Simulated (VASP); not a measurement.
Wanted: the native input for a VASP 6.6.1 run.

* Task: single point
* Functional: PBE
* Potentials or basis: VASP PAW PBE potentials, release 64 (K_sv, Cl)
* Cutoff: 500 eV
* k mesh: 6 × 6 × 6
* Occupations: gaussian, width 0.05 eV
* Spin: no spin polarisation
* Dipole correction: no
* Further INCAR settings: ALGO = Normal; EDIFF = 1e-06; NBANDS = 24

The structure of KCl lies in POSCAR:

```
KCl
1.0
    0.0000000000     -3.1897839381     -3.1897839381
   -3.1897839381      0.0000000000     -3.1897839381
    3.1897839381      3.1897839381     -6.3795678762
K Cl
2 2
Direct
   -0.0225466871      0.0374809010     -0.0029348584
    0.5401558378      0.4566493821      0.4970651416
    0.7402893109      0.7532368964      0.7532368964
    0.2402893109      0.2532368964      0.2532368964
```

The input as run:

INCAR

```
PREC = Accurate
ENCUT = 500
EDIFF = 1E-6
ISMEAR = 0
SIGMA = 0.05
LREAL = F
LASPH = T
NELM = 120
ALGO = Normal
ISIF = 2
LWAVE = F
LCHARG = F
GGA = PE
NBANDS = 24
GGA_COMPAT = F
```

KPOINTS

```
regular mesh
0
Gamma
  6 6 6
```

Potentials or basis: VASP PAW PBE potentials, release 64 (K_sv, Cl).

Run with:

```bash
$ cat potpaw_PBE.64/K_sv/POTCAR potpaw_PBE.64/Cl/POTCAR > POTCAR
$ mpirun -np 1 vasp_std > vasp.out
```

Results of the run:

| Property | Result |
| --- | --- |
| Pressure | 0.2 GPa |
| Largest force | 0.278 eV/Å |
| Band gap on the k mesh | 5.05 eV |

Wall time 8.1 min on 1 thread of Intel Xeon 8259CL (shared host), peak memory 0.44 GiB.
